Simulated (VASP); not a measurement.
Runs of VASP 6.6.1 on Co. The structure is that of space group P6_3/mmc (No. 194), or close to it. The cells are those of the table. 

```tsv
task	cell	k mesh	cutoff (eV)	gap on the mesh (eV)	pressure (GPa)	moment (μB)
single point	a = 2.603, b = 2.603, c = 8.443 Å, angles 90.0, 90.0, 120.0°, 4 atoms	24 × 24 × 8	520	none	(b)	6.85
relaxation of cell and atoms	relaxed to 30 GPa from a = 2.377, b = 2.377, c = 7.700 Å, angles 90.0, 90.0, 120.0°, 4 atoms	18 × 18 × 6	600	none	30.0	6.12
single point	a = 2.503, b = 2.503, c = 8.122 Å, angles 90.0, 90.0, 120.0°, 4 atoms	18 × 18 × 6	520	none	(a)	6.51
relaxation of shape and atoms at fixed volume	relaxed from a = 2.406, b = 2.406, c = 7.798 Å, angles 90.0, 90.0, 120.0°, 4 atoms	18 × 18 × 6	600	none	16.3	6.21
```

Alike in all rows: level PBEsol; potentials or basis VASP PAW PBE potentials, release 64 (Co); spin collinear, ferromagnetic start; smearing gaussian 0.1 eV.

Task: Estimate the missing entries.

Result: (a) -13.1; (b) -28.2.

Caveats: the PAW data sets were made with another functional, which shifts forces and pressure a little; the cell stands under tension (at least some runs); the cell is relaxed towards a set pressure, so the run minimises the enthalpy, not the energy (at least some runs).

A gap of «none» marks levels without a gap at the run's occupations.

Wall times with 4 atoms in the input: PBEsol single point (2 runs), 4 to 5.2 min each on 1 to 4 MPI ranks; PBEsol cell relaxation (2 runs), 4.7 to 9.5 min each on 4 MPI ranks. They ran on various AMD EPYC and Intel Xeon processors. Launch command of the longest: `mpirun -np 4 vasp_std > vasp.out`. The times give a sense of scale, and aren't a controlled comparison. The hosts were shared with other jobs, which can slow a run.
